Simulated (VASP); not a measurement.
# AlP (F-43m) in VASP: further runs

Runs on AlP. Level: PBE. Tasks: electric field gradients.

All numbers are computed with VASP 6.6.1; they aren't measurements. Logs are shortened: lines on timing, memory, paths and dates and some standing lists are left out, and cuts for length are marked.

## (1) The cell of the first run

It takes space group F-43m (No. 216, cubic). Conventional cell: a = 5.359 Å, b = 5.359 Å, c = 5.359 Å, α = 90.00°, β = 90.00°, γ = 90.00°. Within 3.1 Å of Al (site symmetry -43m) lie 4 P at 2.32 Å. P (site symmetry -43m) has 4 Al at 2.32 Å within 3.1 Å.

## (2) Electric field gradients, PBE (19.23 Å³/atom)

INCAR reads:

```
ALGO = Normal ; EDIFF = 1E-8
ENCUT = 400 ; GGA = PE
GGA_COMPAT = False ; ISIF = 2
ISMEAR = -1 ; LASPH = True
LCHARG = False ; LEFG = True
LREAL = False ; LWAVE = False
NBANDS = 11 ; NELM = 120
PREC = Accurate ; SIGMA = 0.03
```

KPOINTS reads:

```
k-points
0
Gamma
  12 12 12
```

POSCAR reads:

```
AlP
1.0
    0.0000000000      2.6792961588      2.6792961588
    2.6792961588      0.0000000000      2.6792961588
    2.6792961588      2.6792961588      0.0000000000
Al P
1 1
Direct
    0.0000000000      0.0000000000      0.0000000000
    0.7500000000      0.7500000000      0.7500000000
```

Potentials or basis: VASP PAW PBE potentials, release 64 (Al, P).

On the command line:

```console
$ cat potpaw_PBE.64/Al/POTCAR potpaw_PBE.64/P/POTCAR > POTCAR
$ mpirun -np 1 vasp_std > vasp.out
```

OUTCAR:

```text
EDIFF = 1E-8
   ENCUT = 400
   GGA = PE
   ISIF = 2
   ISMEAR = -1
   LASPH = True
   LREAL = False
   NELM = 120
   PREC = Accurate

 ion  position               nearest neighbor table
   1  0.000  0.000  0.000-   2 2.32   2 2.32   2 2.32   2 2.32
   2  0.750  0.750  0.750-   1 2.32   1 2.32   1 2.32   1 2.32

  LATTYP: Found a face centered cubic cell.
 ALAT       =     5.3585923176

  Lattice vectors:

 A1 = (   0.0000000000,   2.6792961588,   2.6792961588)
 A2 = (   2.6792961588,   0.0000000000,   2.6792961588)
 A3 = (   2.6792961588,   2.6792961588,   0.0000000000)

Analysis of symmetry for initial positions (statically):
=====================================================================
 Subroutine PRICEL returns:
 Original cell was already a primitive cell.

 Routine SETGRP: Setting up the symmetry group for a
 face centered cubic supercell.

 Subroutine GETGRP returns: Found 24 space group operations
 (whereof 24 operations were pure point group operations)
 out of a pool of 48 trial point group operations.

The static configuration has the point symmetry T_d .

Analysis of symmetry for dynamics (positions and initial velocities):
=====================================================================
 Subroutine PRICEL returns:
 Original cell was already a primitive cell.

 Routine SETGRP: Setting up the symmetry group for a
 face centered cubic supercell.

 Subroutine GETGRP returns: Found 24 space group operations
 (whereof 24 operations were pure point group operations)
 out of a pool of 48 trial point group operations.

The dynamic configuration has the point symmetry T_d .

 Subroutine INISYM returns: Found 24 space group operations
 (whereof 24 operations are pure point group operations),
 and found     1 'primitive' translations

----------------------------------------------------------------------------------------

                                     Primitive cell

  volume of cell :      38.4673

  direct lattice vectors                    reciprocal lattice vectors
     0.000000000  2.679296159  2.679296159    -0.186616175  0.186616175  0.186616175
     2.679296159  0.000000000  2.679296159     0.186616175 -0.186616175  0.186616175
     2.679296159  2.679296159  0.000000000     0.186616175  0.186616175 -0.186616175

  length of vectors
     3.789096965  3.789096965  3.789096965     0.323228696  0.323228696  0.323228696

  position of ions in fractional coordinates (direct lattice)
     0.000000000  0.000000000  0.000000000
     0.750000000  0.750000000  0.750000000

  ion indices of the primitive-cell ions
   primitive index   ion index
                 1           1
                 2           2

----------------------------------------------------------------------------------------

 KPOINTS: k-points

Automatic generation of k-mesh.
 Grid dimensions read from file:
 generate k-points for:   12   12   12

 Generating k-lattice:

  Cartesian coordinates                     Fractional coordinates (reciprocal lattice)
    -0.015551348  0.015551348  0.015551348     0.083333333  0.000000000  0.000000000
     0.015551348 -0.015551348  0.015551348     0.000000000  0.083333333  0.000000000
     0.015551348  0.015551348 -0.015551348     0.000000000  0.000000000  0.083333333

  Length of vectors
     0.026935725  0.026935725  0.026935725

  Shift w.r.t. Gamma in fractional coordinates (k-lattice)
     0.000000000  0.000000000  0.000000000

 Subroutine IBZKPT returns following result:
 ===========================================

 Found     72 irreducible k-points:

 Following reciprocal coordinates:
            Coordinates               Weight
  0.000000  0.000000  0.000000      1.000000
  0.083333  0.000000  0.000000      8.000000
  0.166667  0.000000  0.000000      8.000000
  0.250000  0.000000  0.000000      8.000000
  0.333333  0.000000  0.000000      8.000000
  0.416667  0.000000  0.000000      8.000000
[... 16 lines left out ...]
  0.500000  0.166667  0.000000     24.000000
 -0.416667  0.166667  0.000000     24.000000
 [... further k-points ...]
   k-points           NKPTS =     72   k-points in BZ     NKDIM =     72   number of bands    NBANDS=     11
   number of dos      NEDOS =    301   number of ions     NIONS =      2
   total plane-waves  NPLWV =  21952
   dimension x,y,z NGX =    28 NGY =   28 NGZ =   28
   dimension x,y,z NGXF=    56 NGYF=   56 NGZF=   56
   ions per type =               1   1
   NGX,Y,Z   is equivalent  to a cutoff of  12.28, 12.28, 12.28 a.u.
   NGXF,Y,Z  is equivalent  to a cutoff of  24.57, 24.57, 24.57 a.u.
 SYSTEM =  unknown system
   PREC   = accura    normal or accurate (medium, high low for compatibility)
   ISTART =      0    job   : 0-new  1-cont  2-samecut
   ICHARG =      2    charge: 1-file 2-atom 10-const
   ISPIN  =      1    spin polarized calculation?
   LNONCOLLINEAR =      F non collinear calculations
   LSORBIT =      F    spin-orbit coupling
   LASPH  =      T    aspherical Exc in radial PAW
   ENCUT  =  400.0 eV  29.40 Ry    5.42 a.u.   6.18  6.18  6.18*2*pi/ulx,y,z
   NELM   =    120;   NELMIN=  2; NELMDL= -5     # of ELM steps
   EDIFF  = 0.1E-07   stopping-criterion for ELM
   LREAL  =      F    real-space projection
   EDIFFG = 0.1E-06   stopping-criterion for IOM
   NSW    =      0    number of steps for IOM
   IBRION =     -1    ionic relax: 0-MD 1-quasi-New 2-CG
   NFREE  =      0    steps in history (QN), initial steepest desc. (CG)
   ISIF   =      2    stress and relaxation
   ISYM   =      2    0-nonsym 1-usesym 2-fastsym
   POTIM  = 0.5000    time-step for ionic-motion
   TEBEG  =    0.0;   TEEND  =   0.0 temperature during run
   PSTRESS=    0.0 pullay stress
   NELECT =       8.0000    total number of electrons
   NUPDOWN=      -1.0000    fix difference up-down
   EMIN   =  10.00;   EMAX   =-10.00  energy-range for DOS
   EFERMI =   0.00;   METHOD = LEGACY
   ISMEAR =    -1;   SIGMA  =   0.03  broadening in eV -4-tet -1-fermi 0-gaus
   EFERMI_NEDOS =   21; number of points for ismear=-14 and -15
   IALGO  =     38    algorithm
   IMIX   =      4    mixing-type and parameters
     AMIX     =   0.40;   BMIX     =  1.00
     AMIX_MAG =   1.60;   BMIX_MAG =  1.00
  volume/ion in A,a.u.               =      19.23       129.80
  Fermi-wavevector in a.u.,A,eV,Ry     =   0.969931  1.832904 12.799897  0.940766
  Thomas-Fermi vector in A             =   2.100024
   LORBIT       =      0    0 simple, 1 ext, 2 COOP (PROOUT), +10 PAW based schemes
   GGA     = PE    functional components
   LHFCALC =     F    Hartree Fock is set to
   AEXX    =    0.0000 exact exchange contribution
   IVDW    =     0    specifies the selected vdW correction
   LEPSILON=     F    determine dielectric tensor
   LRPA    =     F    only Hartree local field effects (RPA)
 non-spin polarized calculation
  energy-cutoff  :      400.00
  volume of cell :       38.47
 maximum number of plane-waves:       725
 NGX is ok and might be reduce to    28

 number of electron       7.9999999 magnetization

 Free energy of the ion-electron system (eV)
  ---------------------------------------------------
  ext. energy  EPLUGINS =         0.00000000
  ---------------------------------------------------
  free energy    TOTEN  =       -10.30157193 eV

  energy without entropy =      -10.30157193  energy(sigma->0) =      -10.30157193

 E-fermi :   5.7064     XC(G=0):  -9.4297

 val. band max:        5.1089600917   @ k =   0.0000   0.0000   0.0000
 cond. band min:       6.5711845016   @ k =   0.5000   0.5000   0.0000
 fundamental gap:      1.4622244099
 Fermi energy:         5.7063617834

 k-point     1 :       0.0000    0.0000    0.0000
  band No.  band energies     occupation
      1      -6.7288      2.00000
      2       5.1090      2.00000
      3       5.1090      2.00000
      4       5.1090      2.00000
      5       8.9026      0.00000
      6       9.7485      0.00000
      7       9.7485      0.00000
      8       9.7485      0.00000
      9      14.0069      0.00000
     10      14.0069      0.00000
     11      15.8044      0.00000
[... 309 lines left out ...]
 k-point    24 :      -0.4167    0.1667    0.0000
  band No.  band energies     occupation
      1      -4.7207      2.00000
      2      -0.3853      2.00000
      3       2.8174      2.00000
      4       4.0034      2.00000
      5       8.6449      0.00000
      6      10.3020      0.00000
      7      10.9128      0.00000
      8      13.6953      0.00000
      9      15.2261      0.00000
     10      15.5275      0.00000
     11      17.6084      0.00000

 [... further k-points ...]

------------------------ aborting loop because EDIFF is reached ----------------------------------------

  FORCE on cell =-STRESS in cart. coord.  units (eV):
  Direction    XX          YY          ZZ          XY          YZ          ZX
  --------------------------------------------------------------------------------------
  -------------------------------------------------------------------------------------
  Total        1.9084423      1.9084423      1.9084423     -0.0000000     -0.0000000      0.0000000
  in kB       79.4872472     79.4872472     79.4872472     -0.0000000     -0.0000000      0.0000000
  external PRESSURE =      79.4872472 kB  Pullay stress =       0.0000000 kB

 VOLUME and BASIS-vectors are now :
 -----------------------------------------------------------------------------
  energy-cutoff  :      400.00
  volume of cell :       38.47
      direct lattice vectors                 reciprocal lattice vectors
     0.000000000  2.679296159  2.679296159    -0.186616175  0.186616175  0.186616175
     2.679296159  0.000000000  2.679296159     0.186616175 -0.186616175  0.186616175
     2.679296159  2.679296159  0.000000000     0.186616175  0.186616175 -0.186616175

 POSITION                                       TOTAL-FORCE (eV/Angst)
 -----------------------------------------------------------------------------------
      0.00000      0.00000      0.00000        -0.000000     -0.000000     -0.000000
      4.01894      4.01894      4.01894         0.000000      0.000000      0.000000
 -----------------------------------------------------------------------------------
    total drift:                               -0.000000     -0.000000     -0.000000

  FREE ENERGIE OF THE ION-ELECTRON SYSTEM (eV)
  ---------------------------------------------------
  free  energy   TOTEN  =       -10.3015719274 eV

  energy  without entropy=      -10.3015719274  energy(sigma->0) =      -10.30157193

 Electric field gradients (V/A^2)
---------------------------------------------------------------------
 ion       V_xx      V_yy      V_zz      V_xy      V_xz      V_yz
---------------------------------------------------------------------
   1      -0.000    -0.000    -0.000     0.000     0.000     0.000
   2      -0.000     0.000    -0.000    -0.000    -0.000    -0.000
---------------------------------------------------------------------

 Electric field gradients after diagonalization (V/A^2)
 (convention: |V_zz| > |V_xx| > |V_yy|)
----------------------------------------------------------------------
 ion       V_xx      V_yy      V_zz     asymmetry (V_yy - V_xx)/ V_zz
----------------------------------------------------------------------
   1      -0.000    -0.000     0.000       0.000
   2       0.000     0.000    -0.000       0.000
----------------------------------------------------------------------

           NMR quadrupolar parameters

 Cq : quadrupolar parameter    Cq=e*Q*V_zz/h
 eta: asymmetry parameters     (V_yy - V_xx)/ V_zz
 Q  : nuclear electric quadrupole moment in mb (millibarn)
----------------------------------------------------------------------
 ion       Cq(MHz)       eta       Q (mb)
----------------------------------------------------------------------
   1       0.000       0.000       1.000
   2      -0.000       0.000       1.000
----------------------------------------------------------------------
```

Wall time 45 s (1 thread of Intel Xeon 8259CL, shared host); peak memory 0.16 GiB.

What came out:

```yaml
Free_energy: -10.3016 eV
Pressure: 7.9 GPa
Band_gap_on_the_k_mesh: 1.46 eV (least direct gap 3.68 eV)
Largest_electric_field_gradient_by_atom: under 0.05 V/Å² on every atom
```

Levels at points of the mesh, in eV from the valence-band top:
| k point | band 1 | band 2 | band 3 | band 4 | band 5 | band 6 | band 7 | band 8 | band 9 |
| --- | --- | --- | --- | --- | --- | --- | --- | --- | --- |
| (0.00, 0.00, 0.00) | -11.84 | 0.00 | 0.00 | 0.00 | 3.79 | 4.64 | 4.64 | 4.64 | 8.90 |
| (0.50, 0.00, 0.00) | -10.02 | -5.79 | -0.80 | -0.80 | 3.03 | 4.83 | 4.83 | 8.43 | 11.71 |
| (0.50, 0.50, 0.00) | -9.29 | -5.50 | -2.22 | -2.22 | 1.46 | 2.44 | 11.56 | 11.56 | 12.32 |

Caveat: the cell stands under pressure.

## (3) Electric field gradients, PBE (19.23 Å³/atom)

INCAR reads:

```
SYSTEM = AlP
ALGO = Normal ; EDIFF = 1E-8
ENCUT = 400 ; GGA = PE
GGA_COMPAT = .FALSE. ; ISIF = 2
ISMEAR = -1 ; LASPH = .TRUE.
LCHARG = .FALSE. ; LEFG = .TRUE.
LREAL = .FALSE. ; LWAVE = .FALSE.
NBANDS = 11 ; NELM = 120
PREC = Accurate ; SIGMA = 0.03
```

KPOINTS reads:

```
k-points
0
G
  12 12 12
  0 0 0
```

POSCAR is that of step 2.

Potentials or basis: VASP PAW PBE potentials, release 64 (Al, P).

On the command line:

```console
$ cat potpaw_PBE.64/Al/POTCAR potpaw_PBE.64/P/POTCAR > POTCAR
$ mpirun -np 1 vasp_std > vasp.out
```

OUTCAR:

```text
SYSTEM = AlP
   EDIFF = 1E-8
   ENCUT = 400
   GGA = PE
   ISIF = 2
   ISMEAR = -1
   LASPH = .TRUE.
   LREAL = .FALSE.
   NELM = 120
   PREC = Accurate

 ion  position               nearest neighbor table
   1  0.000  0.000  0.000-   2 2.32   2 2.32   2 2.32   2 2.32
   2  0.750  0.750  0.750-   1 2.32   1 2.32   1 2.32   1 2.32

  LATTYP: Found a face centered cubic cell.
 ALAT       =     5.3585923176

  Lattice vectors:

 A1 = (   0.0000000000,   2.6792961588,   2.6792961588)
 A2 = (   2.6792961588,   0.0000000000,   2.6792961588)
 A3 = (   2.6792961588,   2.6792961588,   0.0000000000)

Analysis of symmetry for initial positions (statically):
=====================================================================
 Subroutine PRICEL returns:
 Original cell was already a primitive cell.

 Routine SETGRP: Setting up the symmetry group for a
 face centered cubic supercell.

 Subroutine GETGRP returns: Found 24 space group operations
[... 523 lines left out ...]
  volume of cell :       38.47
      direct lattice vectors                 reciprocal lattice vectors
     0.000000000  2.679296159  2.679296159    -0.186616175  0.186616175  0.186616175
     2.679296159  0.000000000  2.679296159     0.186616175 -0.186616175  0.186616175
     2.679296159  2.679296159  0.000000000     0.186616175  0.186616175 -0.186616175

 POSITION                                       TOTAL-FORCE (eV/Angst)
 -----------------------------------------------------------------------------------
      0.00000      0.00000      0.00000        -0.000000     -0.000000     -0.000000
      4.01894      4.01894      4.01894         0.000000      0.000000      0.000000
 -----------------------------------------------------------------------------------
    total drift:                               -0.000000     -0.000000     -0.000000

  FREE ENERGIE OF THE ION-ELECTRON SYSTEM (eV)
  ---------------------------------------------------
  free  energy   TOTEN  =       -10.3015719274 eV

  energy  without entropy=      -10.3015719274  energy(sigma->0) =      -10.30157193

 Electric field gradients (V/A^2)
---------------------------------------------------------------------
 ion       V_xx      V_yy      V_zz      V_xy      V_xz      V_yz
---------------------------------------------------------------------
   1      -0.000    -0.000    -0.000     0.000     0.000     0.000
   2      -0.000     0.000    -0.000    -0.000    -0.000    -0.000
---------------------------------------------------------------------

 Electric field gradients after diagonalization (V/A^2)
 (convention: |V_zz| > |V_xx| > |V_yy|)
----------------------------------------------------------------------
 ion       V_xx      V_yy      V_zz     asymmetry (V_yy - V_xx)/ V_zz
----------------------------------------------------------------------
   1      -0.000    -0.000     0.000       0.000
   2       0.000     0.000    -0.000       0.000
----------------------------------------------------------------------

           NMR quadrupolar parameters

 Cq : quadrupolar parameter    Cq=e*Q*V_zz/h
 eta: asymmetry parameters     (V_yy - V_xx)/ V_zz
 Q  : nuclear electric quadrupole moment in mb (millibarn)
----------------------------------------------------------------------
 ion       Cq(MHz)       eta       Q (mb)
----------------------------------------------------------------------
   1       0.000       0.000       1.000
   2      -0.000       0.000       1.000
----------------------------------------------------------------------
```

stdout:

```text
POSCAR found type information on POSCAR AlP
 POSCAR found :  2 types and       2 ions
 scaLAPACK will be used
 LDA part: xc-table for (Slater+PW92), standard interpolation
 POSCAR, INCAR and KPOINTS ok, starting setup
 FFT: planning ... GRIDC
 FFT: planning ... GRID_SOFT
 FFT: planning ... GRID
 WAVECAR not read
 entering main loop
ion   1

ion   2
```

Run time: 46 s. Hardware: 1 thread of Intel Xeon 8259CL, shared host; peak memory 0.16 GiB.

Results:

```yaml
Free_energy: -10.3016 eV
Pressure: 7.9 GPa
Band_gap_on_the_k_mesh: 1.46 eV (least direct gap 3.68 eV)
Largest_electric_field_gradient_by_atom: under 0.05 V/Å² on every atom
```

Levels at points of the mesh, in eV from the valence-band top:
| k point | band 1 | band 2 | band 3 | band 4 | band 5 | band 6 | band 7 | band 8 | band 9 |
| --- | --- | --- | --- | --- | --- | --- | --- | --- | --- |
| (0.00, 0.00, 0.00) | -11.84 | 0.00 | 0.00 | 0.00 | 3.79 | 4.64 | 4.64 | 4.64 | 8.90 |
| (0.50, 0.00, 0.00) | -10.02 | -5.79 | -0.80 | -0.80 | 3.03 | 4.83 | 4.83 | 8.43 | 11.71 |
| (0.50, 0.50, 0.00) | -9.29 | -5.50 | -2.22 | -2.22 | 1.46 | 2.44 | 11.56 | 11.56 | 12.32 |

Caveat: the cell stands under pressure.
